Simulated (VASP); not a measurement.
# B6As (R-3m) in VASP: notebook, part 2 of 2

VASP 6.6.1. Earlier steps stand in the parts before.

**3. Electric field gradients, r2SCAN**

Input file POSCAR:

```
B6As
1.0
    3.0684222178      1.7715543934      3.9649353976
   -3.0684222178      1.7715543934      3.9649353976
    0.0000000000     -3.5431087869      3.9649353976
B As
12 2
Direct
    0.0152897200      0.0152897200      0.3248784800
    0.0152897200      0.3248784800      0.0152897200
    0.8218557000      0.2724864900      0.8218557000
    0.8218557000      0.8218557000      0.2724864900
    0.2724864900      0.8218557000      0.8218557000
    0.7275135100      0.1781443000      0.1781443000
    0.1781443000      0.7275135100      0.1781443000
    0.1781443000      0.1781443000      0.7275135100
    0.9847102800      0.6751215200      0.9847102800
    0.9847102800      0.9847102800      0.6751215200
    0.6751215200      0.9847102800      0.9847102800
    0.3248784800      0.0152897200      0.0152897200
    0.6005523500      0.6005523500      0.6005523500
    0.3994476500      0.3994476500      0.3994476500
```

Input file INCAR.step1:

```
PREC = Accurate
ENCUT = 520
ISMEAR = -1
SIGMA = 0.05
LREAL = F
LASPH = T
NELM = 100
NBANDS = 36
GGA = PE
ALGO = Normal
EDIFF = 1E-4
LWAVE = T
LCHARG = F
```

Input file INCAR.step2:

```
PREC = Accurate
ENCUT = 520
EDIFF = 1E-8
ISMEAR = -1
SIGMA = 0.05
LREAL = F
LASPH = T
NELM = 100
ALGO = Normal
ISIF = 2
LWAVE = F
LCHARG = F
METAGGA = R2SCAN
LMIXTAU = T
LEFG = T
NBANDS = 36
ISTART = 1
```

Input file KPOINTS:

```
regular mesh
0
Gamma
  6 6 6
```

Potentials or basis: VASP PAW PBE potentials, release 64 (B, As).

Run with:

```sh
$ cat potpaw_PBE.64/B/POTCAR potpaw_PBE.64/As/POTCAR > POTCAR
$ cp INCAR.step1 INCAR
$ mpirun -np 1 vasp_std > vasp.out
$ cp INCAR.step2 INCAR
$ mpirun -np 1 vasp_std > vasp.out
```

OUTCAR:

```text
PREC = Accurate
   ENCUT = 520
   EDIFF = 1E-8
   ISMEAR = -1
   LREAL = F
   LASPH = T
   NELM = 100
   ISIF = 2
   METAGGA = R2SCAN
   ISTART = 1

 ion  position               nearest neighbor table
   1  0.015  0.015  0.325-  10 1.77   7 1.78   6 1.78   4 1.81   2 1.90  12 1.90
   2  0.015  0.325  0.015-   9 1.77   6 1.78   8 1.78   3 1.81   1 1.90  12 1.90
   3  0.822  0.272  0.822-   8 1.73   6 1.73  11 1.78  10 1.78   2 1.81  13 2.00
   4  0.822  0.822  0.272-   6 1.73   7 1.73   9 1.78  11 1.78   1 1.81  13 2.00
   5  0.272  0.822  0.822-   8 1.73   7 1.73   9 1.78  10 1.78  12 1.81  13 2.00
   6  0.728  0.178  0.178-   4 1.73   3 1.73   2 1.78   1 1.78  11 1.81  14 2.00
   7  0.178  0.728  0.178-   4 1.73   5 1.73  12 1.78   1 1.78   9 1.81  14 2.00
   8  0.178  0.178  0.728-   3 1.73   5 1.73   2 1.78  12 1.78  10 1.81  14 2.00
   9  0.985  0.675  0.985-   2 1.77   5 1.78   4 1.78   7 1.81  10 1.90  11 1.90
  10  0.985  0.985  0.675-   1 1.77   3 1.78   5 1.78   8 1.81   9 1.90  11 1.90
  11  0.675  0.985  0.985-  12 1.77   3 1.78   4 1.78   6 1.81  10 1.90   9 1.90
  12  0.325  0.015  0.015-  11 1.77   7 1.78   8 1.78   5 1.81   1 1.90   2 1.90
  13  0.601  0.601  0.601-   4 2.00   3 2.00   5 2.00  14 2.39
  14  0.399  0.399  0.399-   8 2.00   7 2.00   6 2.00  13 2.39

  LATTYP: Found a trigonal (rhomboedric) cell.
 ALAT       =     5.3173614305
 COS(alpha) =     0.3340097504

  Lattice vectors:

 A1 = (   3.0684222178,   1.7715543934,   3.9649353976)
[... 1181 lines left out ...]
  11      -0.535     3.574    -3.039    -3.559   -10.445    -6.030
  12      -0.535     3.574    -3.039    -3.559   -10.445    -6.030
  13     -94.317   -94.317   188.633    -0.000    -0.000     0.000
  14     -94.317   -94.317   188.633     0.000     0.000     0.000
---------------------------------------------------------------------

 Electric field gradients after diagonalization (V/A^2)
 (convention: |V_zz| > |V_xx| > |V_yy|)
----------------------------------------------------------------------
 ion       V_xx      V_yy      V_zz     asymmetry (V_yy - V_xx)/ V_zz
----------------------------------------------------------------------
   1       9.248     5.629   -14.877       0.243
   2       9.248     5.629   -14.877       0.243
   3      -2.552    -0.167     2.718       0.877
   4      -2.552    -0.167     2.718       0.877
   5      -2.552    -0.167     2.718       0.877
   6      -2.552    -0.167     2.718       0.877
   7      -2.552    -0.167     2.718       0.877
   8      -2.552    -0.167     2.718       0.877
   9       9.248     5.629   -14.877       0.243
  10       9.248     5.629   -14.877       0.243
  11       9.248     5.629   -14.877       0.243
  12       9.248     5.629   -14.877       0.243
  13     -94.317   -94.317   188.633       0.000
  14     -94.317   -94.317   188.633       0.000
----------------------------------------------------------------------

           NMR quadrupolar parameters

 Cq : quadrupolar parameter    Cq=e*Q*V_zz/h
 eta: asymmetry parameters     (V_yy - V_xx)/ V_zz
 Q  : nuclear electric quadrupole moment in mb (millibarn)
----------------------------------------------------------------------
 ion       Cq(MHz)       eta       Q (mb)
----------------------------------------------------------------------
   1      -0.036       0.243       1.000
   2      -0.036       0.243       1.000
   3       0.007       0.877       1.000
   4       0.007       0.877       1.000
   5       0.007       0.877       1.000
   6       0.007       0.877       1.000
   7       0.007       0.877       1.000
   8       0.007       0.877       1.000
   9      -0.036       0.243       1.000
  10      -0.036       0.243       1.000
  11      -0.036       0.243       1.000
  12      -0.036       0.243       1.000
  13       0.456       0.000       1.000
  14       0.456       0.000       1.000
----------------------------------------------------------------------
```

OUTCAR.step1:

```text
PREC = Accurate
   ENCUT = 520
   ISMEAR = -1
   LREAL = F
   LASPH = T
[... 1181 lines left out ...]
     -0.94995     -0.54845     10.48544        -0.000982     -0.000567     -0.010629
      0.94995      0.54845      1.40937         0.000982      0.000567      0.010629
      0.00000     -0.00000      7.14345        -0.000000     -0.000000      0.110500
      0.00000     -0.00000      4.75135        -0.000000      0.000000     -0.110500
 -----------------------------------------------------------------------------------
    total drift:                                0.000000     -0.000000     -0.000000

  FREE ENERGIE OF THE ION-ELECTRON SYSTEM (eV)
  ---------------------------------------------------
  free  energy   TOTEN  =       -92.1794856538 eV

  energy  without entropy=      -92.1794856537  energy(sigma->0) =      -92.17948565
```

It took 9 min on 1 thread of Intel Xeon Platinum 8259CL at 2.50GHz (Skylake/Cascade Lake), shared host; peak memory 0.32 GiB.

Results:

| Property | Result |
| --- | --- |
| Free energy | -120.4710 eV |
| Pressure | 0.0 GPa |
| Largest force | 0.026 eV/Å |
| Band gap on the k mesh | 2.88 eV (least direct gap 2.96 eV) |
| Largest electric field gradient by atom | B -14.9, +2.7 (each value once); As +188.6 V/Å² |

Forces on the atoms (eV/Å):
```
B    0.000 -0.011 -0.005
B   -0.010  0.006 -0.005
B   -0.017  0.010 -0.002
B    0.000 -0.020 -0.002
B    0.017  0.010 -0.002
B   -0.017 -0.010  0.002
B    0.017 -0.010  0.002
B    0.000  0.020  0.002
B    0.010 -0.006  0.005
B    0.000  0.011  0.005
B   -0.010 -0.006  0.005
B    0.010  0.006 -0.005
As   0.000  0.000 -0.026
As   0.000  0.000  0.026
```

Electric field gradients, principal values (V/Å²):
```
 atom    least   middle  greatest (by size)
  1 B    5.629    9.248             -14.877
  2 B    5.629    9.248             -14.877
  3 B   -0.167   -2.552               2.718
  4 B   -0.167   -2.552               2.718
  5 B   -0.167   -2.552               2.718
  6 B   -0.167   -2.552               2.718
  7 B   -0.167   -2.552               2.718
  8 B   -0.167   -2.552               2.718
  9 B    5.629    9.248             -14.877
 10 B    5.629    9.248             -14.877
 11 B    5.629    9.248             -14.877
 12 B    5.629    9.248             -14.877
13 As  -94.317  -94.317             188.633
14 As  -94.317  -94.317             188.633
```

Caveat: without QUAD_EFG the Cq values of the log hold for a quadrupole moment of 1 mb, not for the nuclei; the PAW data sets were made with another functional, which shifts forces and pressure a little.
